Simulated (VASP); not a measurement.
CsPbCl3, 5 atoms in the cell. It takes space group Pm-3m (No. 221, cubic). The conventional cell has a = 5.677 Å, b = 5.677 Å, c = 5.677 Å, α = 90.00°, β = 90.00°, γ = 90.00°. Cs (site symmetry m-3m) has 12 Cl at 4.01 Å and 8 Pb at 4.92 Å within 5.3 Å. Within 3.7 Å of Pb (site symmetry m-3m) lie 6 Cl at 2.84 Å. Cl (site symmetry 4/mmm) has 2 Pb at 2.84 Å within 3.7 Å. 

- Program: VASP 6.6.1
- Task: single point
- Functional: PBE
- Potentials or basis: VASP PAW PBE potentials, release 64 (Cs_sv, Pb_d, Cl)
- Cutoff: 520 eV
- k mesh: 4 × 4 × 4
- Occupations: gaussian, width 0.01 eV
- Spin: non-collinear spin, zero start, spin-orbit coupling
- Starting moments: [[0.0, 0.0, 0.0], [0.0, 0.0, 0.0], [0.0, 0.0, 0.0], [0.0, 0.0, 0.0], [0.0, 0.0, 0.0]] μB
- Dipole correction: no
- Further INCAR settings: ALGO = Normal; EDIFF = 1e-07; NBANDS = 59

Potentials or basis: VASP PAW PBE potentials, release 64 (Cs_sv, Pb_d, Cl).

Run with:

```console
$ cat potpaw_PBE.64/Cs_sv/POTCAR potpaw_PBE.64/Pb_d/POTCAR potpaw_PBE.64/Cl/POTCAR > POTCAR
$ mpirun -np 1 vasp_ncl > vasp.out
```

Hardware: 1 thread of Intel(R) Xeon(R) 6975P-C (Granite Rapids), on a shared host.

Question: Estimate the wall time of this run.

Answer: It took 3.7 min on 1 thread of Intel(R) Xeon(R) 6975P-C (Granite Rapids), on a shared host, peak memory 0.63 GiB. Counts: scf iterations 17, k points 10.
